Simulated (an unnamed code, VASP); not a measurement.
# Two plane-wave programs on GaN

The input INCAR:

```
PREC     = Accurate       # precision mode
ENCUT    = 520            # plane-wave cutoff, eV
EDIFF    = 1E-6           # SCF threshold, eV
ISMEAR   = 0              # smearing method
SIGMA    = 0.05           # smearing width, eV
LREAL    = F              # projectors in reciprocal space
LASPH    = T              # aspherical terms in the spheres
NELM     = 100            # most SCF steps
ALGO     = Normal         # electronic algorithm
ISIF     = 2              # what is computed and relaxed
LWAVE    = F              # write WAVECAR
LCHARG   = F              # write CHGCAR
GGA      = PE             # functional
NBANDS   = 46             # bands
```

File KPOINTS:

```
Automatic mesh
0
Gamma
  6 6 6
```

The input POSCAR:

```
GaN
1.0
    4.5070012150      0.0000000000      0.0000000000
    0.0000000000     -4.5070012150      0.0000000000
    0.0000000000      0.0000000000     -4.5070012150
Ga N
4 4
Direct
    0.0000000000      0.5000000000      0.5798757273
    0.5000000000      0.0000000000      0.5000000000
    0.5000000000      0.5000000000      0.0000000000
    0.0000000000      0.0000000000      0.0000000000
    0.7500000000      0.7500000000      0.7500000000
    0.2500000000      0.2500000000      0.7500000000
    0.2500000000      0.7500000000      0.2500000000
    0.7500000000      0.2500000000      0.2500000000
```

Input for the unnamed code:

```yaml
crystal:
  lattice:
    - [4.507001215, 0.0, 0.0]
    - [0.0, -4.507001215, 0.0]
    - [0.0, 0.0, -4.507001215]
  atoms:
    - { symbol: Ga, position: [0.0, 0.5, 0.5798757273] }
    - { symbol: Ga, position: [0.5, 0.0, 0.5] }
    - { symbol: Ga, position: [0.5, 0.5, 0.0] }
    - { symbol: Ga, position: [0.0, 0.0, 0.0] }
    - { symbol: "N", position: [0.75, 0.75, 0.75] }
    - { symbol: "N", position: [0.25, 0.25, 0.75] }
    - { symbol: "N", position: [0.25, 0.75, 0.25] }
    - { symbol: "N", position: [0.75, 0.25, 0.25] }
basis:
  ecutwfc: 420
kpoints:
  mp_grid: { grid: [6, 6, 6] }
hamiltonian:
  xc: pbe
scf:
  occupations: { method: gaussian, width: 0.05 }
output:
  forces: true
  stress: true
  eigenvalues: true
```

Alike in both runs: task single point; functional PBE; k mesh 6 × 6 × 6; occupations gaussian, width 0.05 eV; no spin polarisation.

```csv
,VASP,unnamed code
version,VASP 6.6.1,unnamed code
potentials or method,"VASP PAW PBE potentials, release 64 (Ga_d, N), cutoff 520 eV","scalar-relativistic, plane waves, PAW"
valence electrons in the cell,72,72
```

```csv
,VASP,unnamed code,unnamed code less VASP
gap on the k mesh at the Fermi level (eV),1.30,1.30,+0.003
least direct gap on the mesh (eV),1.30,1.30,+0.003
pressure (GPa),8.8,8.8,+0.02
"traceless stress, the component that is largest in VASP (GPa)",5.94,6.11,+0.169
rms of the force components (eV/Å),1.483,1.497,+0.0133
```

Atom by atom the forces differ by 0.020 eV/Å (rms over components).

Time and hardware:

- unnamed code: 11 s of wall time on 2 threads of an Arm Neoverse V1, started by `dft run input.yaml --threads 2 --pin off --max-ram 5120MiB --backend cpu --events-out ev --progress --plain --runs-dir out`.

Each run was timed once on a host shared with other jobs, which can slow it. A run may also have computed things that aren't shown. The unnamed code was a development build. These times show the scale of the cost.
